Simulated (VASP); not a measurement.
# C (Fd-3m) in VASP: further runs

C is run at these levels: LDA; tasks: elastic constants, vibrations by perturbation theory.

Everything below comes from runs of VASP 6.6.1. Logs are shortened: lines on timing, memory, paths and dates and some standing lists are left out, and cuts for length are marked.

### 1 The cell of the first run

It takes space group Fd-3m (No. 227, cubic). The conventional cell has a = 3.515 Å, b = 3.515 Å, c = 3.515 Å, α = 90.00°, β = 90.00°, γ = 90.00°. Within 2.0 Å of C (site symmetry -43m) lie 4 C at 1.52 Å.

### 2 Elastic constants, LDA

INCAR

```
SYSTEM = C
ALGO = Normal
EDIFF = 1E-8
ENCUT = 600
GGA = CA
IBRION = 6
ISIF = 3
ISMEAR = 0
LASPH = .True.
LCHARG = .False.
LREAL = .False.
LWAVE = .False.
NELM = 100
NFREE = 2
NSW = 1
POTIM = 0.015
PREC = Accurate
SIGMA = 0.01
```

KPOINTS

```
k-points
0
Gamma
  12 12 12
  0 0 0
```

POSCAR

```
C
1.0
    0.0000000000      1.7573064923      1.7573064923
    1.7573064923      0.0000000000      1.7573064923
    1.7573064923      1.7573064923      0.0000000000
C
2
Direct
    0.5000000000      0.5000000000      0.5000000000
    0.7500000000      0.7500000000      0.7500000000
```

Potentials or basis: VASP PAW LDA potentials, release 64 (C).

Command:

```
$ cat potpaw_LDA.64/C/POTCAR > POTCAR
$ mpirun -np 1 vasp_std > vasp.out
```

OUTCAR:

```text
SYSTEM = C
   EDIFF = 1E-8
   ENCUT = 600
   GGA = CA
   IBRION = 6
   ISIF = 3
   ISMEAR = 0
   LASPH = .True.
   LREAL = .False.
   NELM = 100
   NFREE = 2
   NSW = 1
   POTIM = 0.015
   PREC = Accurate

 ion  position               nearest neighbor table
   1  0.500  0.500  0.500-   2 1.52   2 1.52   2 1.52   2 1.52
   2  0.750  0.750  0.750-   1 1.52   1 1.52   1 1.52   1 1.52

  LATTYP: Found a face centered cubic cell.
 ALAT       =     3.5146129846

  Lattice vectors:

 A1 = (   0.0000000000,   1.7573064923,   1.7573064923)
 A2 = (   1.7573064923,   0.0000000000,   1.7573064923)
 A3 = (   1.7573064923,   1.7573064923,   0.0000000000)

Analysis of symmetry for initial positions (statically):
=====================================================================
 Subroutine PRICEL returns:
 Original cell was already a primitive cell.

 Routine SETGRP: Setting up the symmetry group for a
 face centered cubic supercell.

 Subroutine GETGRP returns: Found 48 space group operations
 (whereof 24 operations were pure point group operations)
 out of a pool of 48 trial point group operations.

The static configuration has the point symmetry T_d .
 The point group associated with its full space group is O_h .

Analysis of symmetry for dynamics (positions and initial velocities):
=====================================================================
 Subroutine PRICEL returns:
 Original cell was already a primitive cell.

 Routine SETGRP: Setting up the symmetry group for a
 face centered cubic supercell.

 Subroutine GETGRP returns: Found 48 space group operations
 (whereof 24 operations were pure point group operations)
 out of a pool of 48 trial point group operations.

The dynamic configuration has the point symmetry T_d .
 The point group associated with its full space group is O_h .

 Subroutine INISYM returns: Found 48 space group operations
 (whereof 24 operations are pure point group operations),
 and found     1 'primitive' translations

----------------------------------------------------------------------------------------

                                     Primitive cell

  volume of cell :      10.8536

  direct lattice vectors                    reciprocal lattice vectors
     0.000000000  1.757306492  1.757306492    -0.284526349  0.284526349  0.284526349
     1.757306492  0.000000000  1.757306492     0.284526349 -0.284526349  0.284526349
     1.757306492  1.757306492  0.000000000     0.284526349  0.284526349 -0.284526349

  length of vectors
     2.485206675  2.485206675  2.485206675     0.492814092  0.492814092  0.492814092

  position of ions in fractional coordinates (direct lattice)
     0.500000000  0.500000000  0.500000000
     0.750000000  0.750000000  0.750000000

  ion indices of the primitive-cell ions
   primitive index   ion index
                 1           1
                 2           2

----------------------------------------------------------------------------------------

 KPOINTS: k-points

Automatic generation of k-mesh.
 Grid dimensions read from file:
 generate k-points for:   12   12   12

 Generating k-lattice:

  Cartesian coordinates                     Fractional coordinates (reciprocal lattice)
    -0.023710529  0.023710529  0.023710529     0.083333333  0.000000000  0.000000000
     0.023710529 -0.023710529  0.023710529     0.000000000  0.083333333  0.000000000
[... 103 lines left out ...]
  ext. energy  EPLUGINS =         0.00000000
  ---------------------------------------------------
  free energy    TOTEN  =       -20.24693815 eV

  energy without entropy =      -20.24693815  energy(sigma->0) =      -20.24693815

------------------------ aborting loop because EDIFF is reached ----------------------------------------

  FORCE on cell =-STRESS in cart. coord.  units (eV):
  Direction    XX          YY          ZZ          XY          YZ          ZX
  --------------------------------------------------------------------------------------
  -------------------------------------------------------------------------------------
  Total        0.5339912      0.5339912      0.5339912      0.0000000      0.0000000      0.0000000
  in kB       78.8264889     78.8264889     78.8264889      0.0000000      0.0000000      0.0000000
  external PRESSURE =      78.8264889 kB  Pullay stress =       0.0000000 kB
[... 89 lines left out ...]
  FREE ENERGIE OF THE ION-ELECTRON SYSTEM (eV)
  ---------------------------------------------------
  free  energy   TOTEN  =       -20.2301300833 eV

  energy  without entropy=      -20.2301300833  energy(sigma->0) =      -20.23013008

[... ionic steps 4 to 12 ...]

--------------------------------------- Ionic step       13  -------------------------------------------

 number of electron       7.9999998 magnetization

------------------------ aborting loop because EDIFF is reached ----------------------------------------
[... 67 lines left out ...]
--------------------------------------- Ionic step       15  -------------------------------------------

 number of electron       7.9999999 magnetization

 Free energy of the ion-electron system (eV)
  ---------------------------------------------------
  ext. energy  EPLUGINS =         0.00000000
  ---------------------------------------------------
  free energy    TOTEN  =       -20.24243742 eV

  energy without entropy =      -20.24243742  energy(sigma->0) =      -20.24243742

 E-fermi :  10.7500     XC(G=0): -13.7144

 val. band max:       10.6174143180   @ k =   0.0000   0.0000   0.0000
 cond. band min:      14.6082399189   @ k =   0.3333   0.3333   0.0000
 fundamental gap:      3.9908256008
 Fermi energy:        10.7499944961

 k-point     1 :       0.0000    0.0000    0.0000
  band No.  band energies     occupation
      1     -11.5369      2.00000
      2      10.1401      2.00000
      3      10.3821      2.00000
      4      10.6174      2.00000
      5      15.8376      0.00000
      6      16.0420      0.00000
      7      16.2577      0.00000
      8      24.9561      0.00000
[... 243 lines left out ...]
 k-point    24 :      -0.4167    0.1667    0.0000
  band No.  band energies     occupation
      1      -5.0778      2.00000
      2      -2.5004      2.00000
      3       4.6980      2.00000
      4       6.6758      2.00000
      5      18.0339      0.00000
      6      20.7254      0.00000
      7      22.2455      0.00000
      8      26.0452      0.00000

 [... further k-points ...]
[... 5 lines left out ...]
  --------------------------------------------------------------------------------------
  -------------------------------------------------------------------------------------
  Total        0.5366608      0.5416606      0.5416606      0.0000000     -0.0777598      0.0000000
  in kB       79.2205636     79.9586200     79.9586200      0.0000000    -11.4787104      0.0000000
  external PRESSURE =      79.7126012 kB  Pullay stress =       0.0000000 kB
[... 17 lines left out ...]
  FREE ENERGIE OF THE ION-ELECTRON SYSTEM (eV)
  ---------------------------------------------------
  free  energy   TOTEN  =       -20.2424374152 eV

  energy  without entropy=      -20.2424374152  energy(sigma->0) =      -20.24243742

 INTERNAL STRAIN TENSORS FROM STRAINED CELLS
 ============================================

 INTERNAL STRAIN TENSOR FOR ION    1 for displacements in x,y,z  (eV/Angst):
          X           Y           Z          XY          YZ          ZX
  --------------------------------------------------------------------------------
  x    -0.00000     0.00000     0.00000     0.00000     5.18736     0.00000
  y    -0.00000     0.00000     0.00000     0.00000     0.00000     5.18756
  z    -0.00000     0.00000    -0.00000     5.18837    -0.00000     0.00000

 INTERNAL STRAIN TENSORS FROM DISPLACED ATOMS
 ============================================

 INTERNAL STRAIN TENSOR FOR ION    1 for displacements in x,y,z  (eV/Angst):
          X           Y           Z          XY          YZ          ZX
  --------------------------------------------------------------------------------
  x     0.00000     0.00000     0.00000     0.00000     5.18635     0.00000
  y     0.00000     0.00000     0.00000     0.00000     0.00000     5.18635
  z     0.00000     0.00000     0.00000     5.18635     0.00000     0.00000

 INTERNAL STRAIN TENSOR FOR ION    2 for displacements in x,y,z  (eV/Angst):
          X           Y           Z          XY          YZ          ZX
  --------------------------------------------------------------------------------
  x     0.00000    -0.00000    -0.00000     0.00000    -5.18635     0.00000
  y    -0.00000     0.00000    -0.00000     0.00000     0.00000    -5.18635
  z    -0.00000    -0.00000     0.00000    -5.18635     0.00000     0.00000

 Eigenvectors and eigenvalues of the dynamical matrix
 ----------------------------------------------------

   1 f  =   40.346285 THz   253.503187 2PiTHz 1345.807213 cm-1   166.858753 meV
             X         Y         Z           dx          dy          dz
      1.757306  1.757306  1.757306     0.000000   -0.707107    0.000000
      2.635960  2.635960  2.635960     0.000000    0.707107    0.000000
[... 21 lines left out ...]
   6 f  =    0.000000 THz     0.000000 2PiTHz    0.000000 cm-1     0.000000 meV
             X         Y         Z           dx          dy          dz
      1.757306  1.757306  1.757306     0.000000    0.000000    0.707107
      2.635960  2.635960  2.635960     0.000000    0.000000    0.707107

--------------------------------------------------------------------------------------------------------

 ELASTIC MODULI CONTR FROM IONIC RELAXATION (kBar)
 Direction    XX          YY          ZZ          XY          YZ          ZX
 --------------------------------------------------------------------------------
 XX          -0.0000     -0.0000     -0.0000     -0.0000      0.0000     -0.0000
 YY          -0.0000     -0.0000     -0.0000     -0.0000     -0.0000      0.0000
 ZZ          -0.0000     -0.0000     -0.0000      0.0000     -0.0000     -0.0000
 XY          -0.0000     -0.0000      0.0000    -99.2676      0.0000      0.0000
 YZ           0.0000     -0.0000     -0.0000      0.0000    -99.2676      0.0000
 ZX          -0.0000      0.0000     -0.0000      0.0000      0.0000    -99.2676
 --------------------------------------------------------------------------------

 TOTAL ELASTIC MODULI (kBar)
 Direction    XX          YY          ZZ          XY          YZ          ZX
 --------------------------------------------------------------------------------
 XX       11312.9586   1627.2848   1627.2848      0.0000      0.0000     -0.0000
 YY        1627.2848  11312.9586   1627.2848     -0.0000     -0.0000     -0.0000
 ZZ        1627.2848   1627.2848  11312.9586     -0.0000      0.0000      0.0000
 XY           0.0000     -0.0000     -0.0000   6135.5163      0.0000      0.0000
 YZ           0.0000     -0.0000      0.0000      0.0000   6135.5163      0.0000
 ZX          -0.0000     -0.0000      0.0000      0.0000      0.0000   6135.5163
 --------------------------------------------------------------------------------
```

It took 6 min on 1 thread of Intel Xeon 8259CL, shared host; peak memory 0.19 GiB.

Results:

```yaml
Elastic_constants_C11_C12_C44: 1139, 171, 614 GPa
Voigt_bulk_modulus: 493 GPa
Highest_phonon_frequency_at_Γ: 1346 cm⁻¹
```

Phonon frequencies in cm⁻¹ (negative: imaginary):
```
              q point           frequencies
(0.000, 0.000, 0.000)  0 0 0 1346 1346 1346
```

Elastic tensor in Voigt notation (GPa, in the Cartesian axes of the cell as first typed):
```
1139  171  171    0    0    0
 171 1139  171    0    0    0
 171  171 1139    0    0    0
   0    0    0  614    0    0
   0    0    0    0  614    0
   0    0    0    0    0  614
```

Clamped-ion elastic tensor (GPa):
```
1139  171  171    0    0    0
 171 1139  171    0    0    0
 171  171 1139    0    0    0
   0    0    0  623    0    0
   0    0    0    0  623    0
   0    0    0    0    0  623
```

Pressure term: the cell is under a pressure of 7.9 GPa, the mean of the first three numbers on the first "in kB" line of OUTCAR. With IBRION = 6, VASP's tables follow a convention in which the nine constants of the upper-left block (C11, C12, …, C33) lack the cell's pressure, while stability, moduli and sound speeds follow from the slopes of stress against strain, which include it. So 7.9 GPa was added to those nine, and the others, such as C44, are unchanged. That makes C11 1139 GPa in place of 1131, and the Voigt bulk modulus 493 GPa in place of 486. The table in the OUTCAR excerpt is as VASP printed it.

Caveat: the cell is under stress, which shifts elastic constants.

### 3 Vibrations by perturbation theory, LDA

This run uses another cell than the first one, of 5.15 Å³/atom.

INCAR

```
SYSTEM = C
ALGO = Normal
EDIFF = 1E-8
ENCUT = 520
GGA = CA
IBRION = 8
ISIF = 2
ISMEAR = 0
LASPH = .True.
LCHARG = .True.
LEPSILON = .True.
LREAL = .False.
LWAVE = .False.
NBANDS = 11
NELM = 100
NSW = 1
PREC = Accurate
SIGMA = 0.01
```

KPOINTS is that of step 2.

POSCAR

```
C
1.0
    0.0000000000      1.7272103675      1.7272103675
    1.7272103675      0.0000000000      1.7272103675
    1.7272103675      1.7272103675      0.0000000000
C
2
Direct
    0.5000000000      0.5000000000      0.5000000000
    0.7500000000      0.7500000000      0.7500000000
```

Potentials or basis: VASP PAW LDA potentials, release 64 (C).

Command:

```
$ cat potpaw_LDA.64/C/POTCAR > POTCAR
$ mpirun -np 1 vasp_std > vasp.out
```

OUTCAR:

```text
SYSTEM = C
   EDIFF = 1E-8
   ENCUT = 520
   GGA = CA
   IBRION = 8
   ISIF = 2
   ISMEAR = 0
   LASPH = .True.
   LEPSILON = .True.
   LREAL = .False.
   NELM = 100
   NSW = 1
   PREC = Accurate

 ion  position               nearest neighbor table
   1  0.500  0.500  0.500-   2 1.50   2 1.50   2 1.50   2 1.50
   2  0.750  0.750  0.750-   1 1.50   1 1.50   1 1.50   1 1.50

  LATTYP: Found a face centered cubic cell.
 ALAT       =     3.4544207350

[... 659 lines left out ...]
      2.590816  2.590816  2.590816     0.000000    0.707107    0.000000
[... 21 lines left out ...]
   6 f  =    0.000000 THz     0.000000 2PiTHz    0.000000 cm-1     0.000000 meV
             X         Y         Z           dx          dy          dz
      1.727210  1.727210  1.727210     0.000000    0.000000    0.707107
      2.590816  2.590816  2.590816     0.000000    0.000000    0.707107

--------------------------------------------------------------------------------------------------------

 MACROSCOPIC STATIC DIELECTRIC TENSOR IONIC CONTRIBUTION
 ------------------------------------------------------
           0.000000    -0.000000     0.000000
          -0.000000     0.000000    -0.000000
           0.000000    -0.000000     0.000000
 ------------------------------------------------------

 ELASTIC MODULI CONTR FROM IONIC RELAXATION (kBar)
 Direction    XX          YY          ZZ          XY          YZ          ZX
 --------------------------------------------------------------------------------
 XX          -0.0000      0.0000      0.0000     -0.0000      0.0000      0.0000
 YY           0.0000     -0.0000      0.0000     -0.0000     -0.0000     -0.0000
 ZZ           0.0000      0.0000     -0.0000      0.0000     -0.0000      0.0000
 XY          -0.0000     -0.0000      0.0000   -241.7572      0.0000      0.0000
 YZ           0.0000     -0.0000     -0.0000      0.0000   -241.7572      0.0000
 ZX           0.0000     -0.0000      0.0000      0.0000      0.0000   -241.7572
 --------------------------------------------------------------------------------

 PIEZOELECTRIC TENSOR IONIC CONTR  for field in x, y, z        (C/m^2)
          XX          YY          ZZ          XY          YZ          ZX
  --------------------------------------------------------------------------------
  x    -0.00000     0.00000     0.00000     0.00000     0.00000    -0.00000
  y    -0.00000     0.00000    -0.00000     0.00000    -0.00000     0.00000
  z     0.00000     0.00000    -0.00000     0.00000     0.00000     0.00000
```

OSZICAR:

```text
N       E                     dE             d eps       ncg     rms          rms(c)
DAV:   1    -0.240354375445E+00   -0.24035E+00   -0.47832E+03  1651   0.707E+02
DAV:   2    -0.208131898602E+02   -0.20573E+02   -0.19964E+02  2127   0.134E+02
[... 118 lines left out ...]
RMM:   4    -0.113152361428E+00   -0.89073E-03   -0.43695E-04  9269   0.118E-01    0.139E-02
RMM:   5    -0.113103977483E+00    0.48384E-04   -0.36239E-05 10064   0.130E-02    0.111E-03
RMM:   6    -0.113101817627E+00    0.21599E-05   -0.48179E-06 10069   0.695E-04    0.457E-04
RMM:   7    -0.113099049585E+00    0.27680E-05   -0.13109E-06 10316   0.302E-04    0.731E-05
RMM:   8    -0.113098770536E+00    0.27905E-06   -0.19948E-08 10319   0.353E-05    0.101E-05
RMM:   9    -0.113098682271E+00    0.88264E-07    0.72992E-08 10619   0.167E-05    0.132E-06
RMM:  10    -0.113098683396E+00   -0.11248E-08    0.25487E-08  8089   0.763E-06    0.216E-07
 Linear response finished
```

Run time: 98 s. Hardware: 1 thread of Intel Xeon 8259CL, shared host; peak memory 0.2 GiB.

What came out:

- Electronic dielectric tensor (diagonal): 5.68
- Born charges (mean of the diagonal): C +0.00 e
- Highest phonon frequency at Γ: 1416 cm⁻¹

Phonon frequencies in cm⁻¹ (negative: imaginary):
```csv
q point,frequencies
"(0.000, 0.000, 0.000)",0 0 0 1416 1416 1416
```

Electronic dielectric tensor:
```
5.68 0.00 0.00
0.00 5.68 0.00
0.00 0.00 5.68
```

Born effective charge tensors (e):
atom 1, C
```
0.00 0.00 0.00
0.00 0.00 0.00
0.00 0.00 0.00
```
atom 2, C
```
0.00 0.00 0.00
0.00 0.00 0.00
0.00 0.00 0.00
```

Caveat: the cell stands under pressure or tension, which shifts response properties.

[end of part 1 of 2]
